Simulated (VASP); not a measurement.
Runs of VASP 6.6.1 on SnSe2. Symmetry: P-3m1, No. 164, trigonal system. Conventional cell: a = 3.825 Å, b = 3.825 Å, c = 6.227 Å, α = 90.00°, β = 90.00°, γ = 120.00°. Sn (site symmetry -3m) has 6 Se at 2.71 Å within 3.6 Å. Within 3.6 Å of Se (site symmetry 3m) lie 3 Sn at 2.71 Å. 

| level | potentials or basis | k mesh | cutoff (eV) | gap on the mesh (eV) | pressure (GPa) | largest force (eV/Å) |
| --- | --- | --- | --- | --- | --- | --- |
| LDA | VASP PAW LDA potentials, release 64 (Sn_d, Se) | 6 × 6 × 2 | 500 | (b) | -1.5 | 0.01 |
| PBE | VASP PAW PBE potentials, release 64 (Sn_d, Se) | 6 × 6 × 4 | 500 | 0.79 | 3.0 | 0.26 |
| r2SCAN | VASP PAW PBE potentials, release 64 (Sn_d, Se) | 6 × 6 × 2 | 550 | 1.07 | 1.0 | 0.02 |
| PBEsol | VASP PAW PBE potentials, release 64 (Sn_d, Se) | 6 × 6 × 2 | 500 | 0.72 | 0.1 | 0.09 |
| PBE | VASP PAW PBE potentials, release 64 (Sn_d, Se) | 6 × 6 × 2 | 500 | 0.79 | 3.0 | 0.26 |
| PBE | VASP PAW PBE potentials, release 64 (Sn_d, Se) | 12 × 12 × 4 | 500 | (a) | 3.0 | 0.28 |

Alike in all rows: task single point; no spin polarisation; cell as given; smearing gaussian 0.01 eV.

Q: Fill in the values left out.

A: (a) 0.74; (b) 0.67.

Caveats: some runs use coarse meshes; spin-orbit coupling is left out, which moves the levels of the heavy elements; semilocal functionals underestimate gaps, and a narrow one can read as zero (at least some runs); this functional lacks dispersion, which binds layers or chains, so the pressure and a relaxed spacing across them are unreliable (at least some runs); the PAW data sets were made with another functional, which shifts forces and pressure a little (at least some runs); the cell stands under pressure (at least some runs).

A k mesh can miss the band edges, and the runs leave out spin-orbit coupling on Se, Sn.

Wall-clock times with 3 atoms in the input: LDA single point, 13 s; PBE single point (3 runs), 16 to 89 s each; PBEsol single point, 27 s; r2SCAN single point, 2.8 min. They ran on one MPI rank of Intel Xeon (Emerald Rapids) or Intel Xeon 8481C. Launch command: `mpirun -np 1 vasp_std > vasp.out`. Each time covers all that its run computed. The hosts were shared with other jobs.
